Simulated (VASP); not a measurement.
# H4C2O in VASP: further runs, part 2 of 2

VASP 6.6.1.

**3. Single point, PBE+D3(BJ)**

INCAR reads:

```
ALGO     = Normal         # electronic algorithm
EDIFF    = 1E-6           # SCF threshold, eV
ENCUT    = 520            # plane-wave cutoff, eV
GGA      = PE             # functional
GGA_COMPAT= False        
ISIF     = 2              # what is computed and relaxed
ISMEAR   = -1             # smearing method
IVDW     = 12             # dispersion correction
LASPH    = True           # aspherical terms in the spheres
LCHARG   = True           # write CHGCAR
LELF     = True           # ELF
LREAL    = Auto         
LVHAR    = True         
LWAVE    = False          # write WAVECAR
NBANDS   = 68             # bands
NELM     = 120            # most SCF steps
PREC     = Accurate       # precision mode
SIGMA    = 0.05           # smearing width, eV
```

KPOINTS reads:

```
k-points
0
Gamma
  1 1 1
```

POSCAR reads:

```
H4C2O
1.0
    8.6623910000      0.0000000000      0.0000000000
    0.0000000000      8.6623910000      0.0000000000
    0.0000000000      0.0000000000      8.6623910000
C H O
10 20 5
Direct
    0.2424965578      0.0864311020      0.1898667470
    0.3160790133      0.2047471651      0.2224905341
    0.2656310481      0.6937807356      0.0192787419
    0.2101382863      0.6551655311      0.1426626898
    0.2803960246      0.4228047429      0.6486546266
    0.3876643296      0.4782744164      0.5743679776
    0.9139393500      0.2993630742      0.5285492193
    0.9214315078      0.2668547287      0.3922127274
    0.5010394936      0.8990127553      0.7392416251
    0.4819916349      0.9807684737      0.8522704644
    0.3658112408      0.3041885318      0.2756282878
    0.1797886981     -0.0019625067      0.1374447309
    0.1829287087      0.6170467253      0.2532095353
    0.3037844863      0.7645348726     -0.0770341584
    0.4869209898      0.5181363898      0.5142229207
    0.1719963922      0.3798720238      0.7072527666
    0.9029724010      0.2274660657      0.2763093931
    0.9148397942      0.3639641757      0.6309343460
    0.4444731253      1.0491214262      0.9490797633
    0.5357874056      0.8553758425      0.6278174236
    0.8033925044      0.6547268531      0.5099400385
    0.6964012592      0.6532376569      0.3672080838
    0.0334318781      0.2514894560      0.0591753478
   -0.0543614344      0.1796732565     -0.0693342058
    0.2308715919      0.0138991648      0.6161693694
    0.0649474262      0.0587597581      0.5661831704
    0.0622230052      0.7933952647      0.5499982626
    0.0946620858      0.6281406600      0.5421366918
    0.8474334627      0.6395001103      1.0067890032
    0.8807268109      0.4566406665      0.9704826300
    0.6961011111      0.6716044104      0.4771546332
   -0.0593138777      0.2614174308      0.0030361132
    0.1193204047     -0.0166582183      0.6290295601
    0.0095701060      0.6951429461      0.5216458135
    0.8134936417      0.5446879505      0.9544477962
```

Potentials or basis: VASP PAW PBE potentials, release 64 (C, H, O).

Launch:

```sh
cat potpaw_PBE.64/C/POTCAR potpaw_PBE.64/H/POTCAR potpaw_PBE.64/O/POTCAR > POTCAR
mpirun -np 1 vasp_gam > vasp.out
```

OUTCAR:

```text
EDIFF = 1E-6
   ENCUT = 520
   GGA = PE
   ISIF = 2
   ISMEAR = -1
   IVDW = 12
   LASPH = True
   LREAL = Auto
   NELM = 120
   PREC = Accurate
 IVDW          = 12

 ion  position               nearest neighbor table
   1  0.242  0.086  0.190-  12 1.04   2 1.24
   2  0.316  0.205  0.222-  11 1.07   1 1.24
   3  0.266  0.694  0.019-  14 1.09   4 1.22
   4  0.210  0.655  0.143-  13 1.04   3 1.22
   5  0.280  0.423  0.649-  16 1.13   6 1.23
   6  0.388  0.478  0.574-  15 1.06   5 1.23
   7  0.914  0.299  0.529-  18 1.05   8 1.22
   8  0.921  0.267  0.392-  17 1.07   7 1.22
   9  0.501  0.899  0.739-  20 1.08  10 1.22
  10  0.482  0.981  0.852-  19 1.08   9 1.22
  11  0.366  0.304  0.276-   2 1.07
  12  0.180  0.998  0.137-   1 1.04
  13  0.183  0.617  0.253-   4 1.04
  14  0.304  0.765  0.923-   3 1.09
  15  0.487  0.518  0.514-   6 1.06
  16  0.172  0.380  0.707-   5 1.13
[... 12 lines left out ...]
  29  0.847  0.640  0.007-  35 0.98
  30  0.881  0.457  0.970-  35 0.97
  31  0.696  0.672  0.477-  22 0.97  21 0.98
  32  0.941  0.261  0.003-  23 0.94  24 0.95
  33  0.119  0.983  0.629-  26 0.97  25 1.01
  34  0.010  0.695  0.522-  28 0.95  27 1.00
  35  0.813  0.545  0.954-  30 0.97  29 0.98

  LATTYP: Found a simple cubic cell.
 ALAT       =     8.6623910000

  Lattice vectors:

 A1 = (   8.6623910000,   0.0000000000,   0.0000000000)
 A2 = (   0.0000000000,   8.6623910000,   0.0000000000)
 A3 = (   0.0000000000,   0.0000000000,   8.6623910000)

Analysis of symmetry for initial positions (statically):
=====================================================================
 Subroutine PRICEL returns:
 Original cell was already a primitive cell.

 Routine SETGRP: Setting up the symmetry group for a
 simple cubic supercell.

 Subroutine GETGRP returns: Found  1 space group operations
 (whereof  1 operations were pure point group operations)
 out of a pool of 48 trial point group operations.

The static configuration has the point symmetry C_1 .

Analysis of symmetry for dynamics (positions and initial velocities):
=====================================================================
 Subroutine PRICEL returns:
 Original cell was already a primitive cell.

 Routine SETGRP: Setting up the symmetry group for a
 simple cubic supercell.

 Subroutine GETGRP returns: Found  1 space group operations
 (whereof  1 operations were pure point group operations)
 out of a pool of 48 trial point group operations.

The dynamic configuration has the point symmetry C_1 .

 Subroutine INISYM returns: Found  1 space group operations
 (whereof  1 operations are pure point group operations),
 and found     1 'primitive' translations

----------------------------------------------------------------------------------------

                                     Primitive cell

  volume of cell :     650.0000

  direct lattice vectors                    reciprocal lattice vectors
     8.662391000  0.000000000  0.000000000     0.115441568  0.000000000  0.000000000
     0.000000000  8.662391000  0.000000000     0.000000000  0.115441568  0.000000000
     0.000000000  0.000000000  8.662391000     0.000000000  0.000000000  0.115441568

  length of vectors
     8.662391000  8.662391000  8.662391000     0.115441568  0.115441568  0.115441568

  position of ions in fractional coordinates (direct lattice)
     0.242496558  0.086431102  0.189866747
     0.316079013  0.204747165  0.222490534
     0.265631048  0.693780736  0.019278742
     0.210138286  0.655165531  0.142662690
     0.280396025  0.422804743  0.648654627
     0.387664330  0.478274416  0.574367978
[... 27 lines left out ...]
     0.009570106  0.695142946  0.521645814
     0.813493642  0.544687950  0.954447796

  ion indices of the primitive-cell ions
   primitive index   ion index
                 1           1
                 2           2
                 3           3
                 4           4
                 5           5
                 6           6
[... 27 lines left out ...]
                34          34
                35          35

----------------------------------------------------------------------------------------

 KPOINTS: k-points

Automatic generation of k-mesh.
 Grid dimensions read from file:
 generate k-points for:    1    1    1

 Generating k-lattice:

  Cartesian coordinates                     Fractional coordinates (reciprocal lattice)
     0.115441568  0.000000000  0.000000000     1.000000000  0.000000000  0.000000000
     0.000000000  0.115441568  0.000000000     0.000000000  1.000000000  0.000000000
     0.000000000  0.000000000  0.115441568     0.000000000  0.000000000  1.000000000

  Length of vectors
     0.115441568  0.115441568  0.115441568

  Shift w.r.t. Gamma in fractional coordinates (k-lattice)
     0.000000000  0.000000000  0.000000000

 Subroutine IBZKPT returns following result:
 ===========================================

 Found      1 irreducible k-points:

 Following reciprocal coordinates:
            Coordinates               Weight
  0.000000  0.000000  0.000000      1.000000
   k-points           NKPTS =      1   k-points in BZ     NKDIM =      1   number of bands    NBANDS=     68
   number of dos      NEDOS =    301   number of ions     NIONS =     35
   total plane-waves  NPLWV = 262144
   dimension x,y,z NGX =    64 NGY =   64 NGZ =   64
   dimension x,y,z NGXF=   128 NGYF=  128 NGZF=  128
   ions per type =              10  20   5
   NGX,Y,Z   is equivalent  to a cutoff of  12.28, 12.28, 12.28 a.u.
   NGXF,Y,Z  is equivalent  to a cutoff of  24.57, 24.57, 24.57 a.u.
 SYSTEM =  unknown system
   PREC   = accura    normal or accurate (medium, high low for compatibility)
   ISTART =      0    job   : 0-new  1-cont  2-samecut
   ICHARG =      2    charge: 1-file 2-atom 10-const
   ISPIN  =      1    spin polarized calculation?
   LNONCOLLINEAR =      F non collinear calculations
   LSORBIT =      F    spin-orbit coupling
   LASPH  =      T    aspherical Exc in radial PAW
   ENCUT  =  520.0 eV  38.22 Ry    6.18 a.u.  16.11 16.11 16.11*2*pi/ulx,y,z
   NELM   =    120;   NELMIN=  2; NELMDL= -5     # of ELM steps
   EDIFF  = 0.1E-05   stopping-criterion for ELM
   LREAL  =      T    real-space projection
   EDIFFG = 0.1E-04   stopping-criterion for IOM
   NSW    =      0    number of steps for IOM
   IBRION =     -1    ionic relax: 0-MD 1-quasi-New 2-CG
   NFREE  =      0    steps in history (QN), initial steepest desc. (CG)
   ISIF   =      2    stress and relaxation
   ISYM   =      2    0-nonsym 1-usesym 2-fastsym
   POTIM  = 0.5000    time-step for ionic-motion
   TEBEG  =    0.0;   TEEND  =   0.0 temperature during run
   PSTRESS=    0.0 pullay stress
   NELECT =      90.0000    total number of electrons
   NUPDOWN=      -1.0000    fix difference up-down
   EMIN   =  10.00;   EMAX   =-10.00  energy-range for DOS
   EFERMI =   0.00;   METHOD = LEGACY
   ISMEAR =    -1;   SIGMA  =   0.05  broadening in eV -4-tet -1-fermi 0-gaus
   EFERMI_NEDOS =   21; number of points for ismear=-14 and -15
   IALGO  =     38    algorithm
   IMIX   =      4    mixing-type and parameters
     AMIX     =   0.40;   BMIX     =  1.00
     AMIX_MAG =   1.60;   BMIX_MAG =  1.00
  volume/ion in A,a.u.               =      18.57       125.33
  Fermi-wavevector in a.u.,A,eV,Ry     =   0.846937  1.600479  9.759495  0.717303
  Thomas-Fermi vector in A             =   1.962364
   LORBIT       =      0    0 simple, 1 ext, 2 COOP (PROOUT), +10 PAW based schemes
   GGA     = PE    functional components
   LHFCALC =     F    Hartree Fock is set to
   AEXX    =    0.0000 exact exchange contribution
   IVDW    =    12    specifies the selected vdW correction
   LEPSILON=     F    determine dielectric tensor
   LRPA    =     F    only Hartree local field effects (RPA)
 non-spin polarized calculation
  energy-cutoff  :      520.00
  volume of cell :      650.00
 maximum number of plane-waves:      8731
   NGX = 33   NGY = 33   NGZ = 33

 number of electron      90.0000001 magnetization

 Free energy of the ion-electron system (eV)
  ---------------------------------------------------
  ext. energy  EPLUGINS =         0.00000000
  ---------------------------------------------------
  free energy    TOTEN  =      -186.90918852 eV

  energy without entropy =     -186.90918852  energy(sigma->0) =     -186.90918852

 E-fermi :  -3.0633     XC(G=0):  -5.2242

 val. band max:       -4.2667372153   @ k =   0.0000   0.0000   0.0000
 cond. band min:       0.4033185920   @ k =   0.0000   0.0000   0.0000
 fundamental gap:      4.6700558073
 Fermi energy:        -3.0633373796

 k-point     1 :       0.0000    0.0000    0.0000
  band No.  band energies     occupation
      1     -24.4635      2.00000
      2     -23.5574      2.00000
      3     -23.0890      2.00000
      4     -22.5928      2.00000
      5     -22.0837      2.00000
      6     -17.0206      2.00000
[... 49 lines left out ...]
     56       1.7243      0.00000
     57       1.9230      0.00000
 [bands above 57 left out]

------------------------ aborting loop because EDIFF is reached ----------------------------------------

 Edisp (eV)   -1.02387

 E8    (eV) :    -0.2353

  FORCE on cell =-STRESS in cart. coord.  units (eV):
  Direction    XX          YY          ZZ          XY          YZ          ZX
  --------------------------------------------------------------------------------------
  -------------------------------------------------------------------------------------
  Total      -3.40380    -2.15279    -0.78919    -3.11645     0.26763     2.45328
  in kB      -8.38998    -5.30639    -1.94526    -7.68170     0.65969     6.04705
  external pressure =       -5.21 kB  Pullay stress =        0.00 kB

 VOLUME and BASIS-vectors are now :
 -----------------------------------------------------------------------------
  energy-cutoff  :      520.00
  volume of cell :      650.00
      direct lattice vectors                 reciprocal lattice vectors
     8.662391000  0.000000000  0.000000000     0.115441568  0.000000000  0.000000000
     0.000000000  8.662391000  0.000000000     0.000000000  0.115441568  0.000000000
     0.000000000  0.000000000  8.662391000     0.000000000  0.000000000  0.115441568

 POSITION                                       TOTAL-FORCE (eV/Angst)
 -----------------------------------------------------------------------------------
      2.10060      0.74870      1.64470         1.878926      3.282125      0.623349
      2.73800      1.77360      1.92730        -1.671452     -2.326422     -0.281194
      2.30100      6.00980      0.16700        -0.505840      0.650692      0.499169
      1.82030      5.67530      1.23580         0.921445      0.380768     -1.654286
      2.42890      3.66250      5.61890        -0.512356      0.184842     -0.191344
      3.35810      4.14300      4.97540        -1.704498     -1.029305      1.097169
[... 27 lines left out ...]
      0.08290      6.02160      4.51870         0.284876      0.911098     -0.063192
      7.04680      4.71830      8.26780        -0.800409      1.070346     -0.218094
 -----------------------------------------------------------------------------------
    total drift:                               -0.005753     -0.003389      0.015741

  FREE ENERGIE OF THE ION-ELECTRON SYSTEM (eV)
  ---------------------------------------------------
  free  energy   TOTEN  =      -187.9330594209 eV

  energy  without entropy=     -187.9330594208  energy(sigma->0) =     -187.93305942
```

Wall time 2 min (1 thread of Intel Xeon 8481C, shared host); peak memory 0.52 GiB.

What came out:

```yaml
Free_energy: -187.9331 eV
Pressure: -0.5 GPa
Largest_force: 3.833 eV/Å
Band_gap_on_the_k_mesh: 4.67 eV
Dispersion_energy_per_atom: -0.029 eV
```

Forces in eV/Å, atoms in the order of the input:
```
C    1.879  3.282  0.623
C   -1.671 -2.326 -0.281
C   -0.506  0.651  0.499
C    0.921  0.381 -1.654
C   -0.512  0.185 -0.191
C   -1.704 -1.029  1.097
C    0.242  0.021 -1.393
C   -0.448 -0.273  0.501
C    0.230  0.968  0.179
C   -0.371 -0.373 -0.540
H    0.251  0.187 -0.031
H   -0.519 -1.212 -0.318
H   -0.565 -0.482  1.177
H    0.028 -0.639  0.039
H    0.582  0.364 -0.106
H    1.727  0.586 -0.714
H    0.146 -0.009 -0.101
H   -0.139  0.261  1.078
H    0.223 -0.111  0.033
H    0.021 -0.443  0.216
H    0.174  0.233 -0.037
H    0.117  0.001 -0.307
H    1.667  0.015  0.956
H   -0.163 -1.054 -1.082
H   -1.234 -0.457  0.286
H   -0.272  0.275 -0.200
H   -0.752  0.252  0.027
H    0.613 -1.275  0.138
H    0.267 -0.945 -0.278
H    0.417  0.020  0.443
O   -0.492 -0.097  0.229
O   -1.158  0.791  0.107
O    1.515  0.270 -0.115
O    0.285  0.911 -0.063
O   -0.800  1.070 -0.218
```

Stress tensor (GPa, compression positive):
```
-0.84 -0.77  0.60
-0.77 -0.53  0.07
 0.60  0.07 -0.19
```

Levels at points of the mesh, in eV from the valence-band top:
```tsv
k point	band 43	band 44	band 45	band 46	band 47	band 48
(0.00, 0.00, 0.00)	-0.66	-0.44	0.00	4.67	4.81	5.01
```

Caveat: the k points lie up to 0.73 Å⁻¹ apart; the atoms stand as in a frame of molecular dynamics.
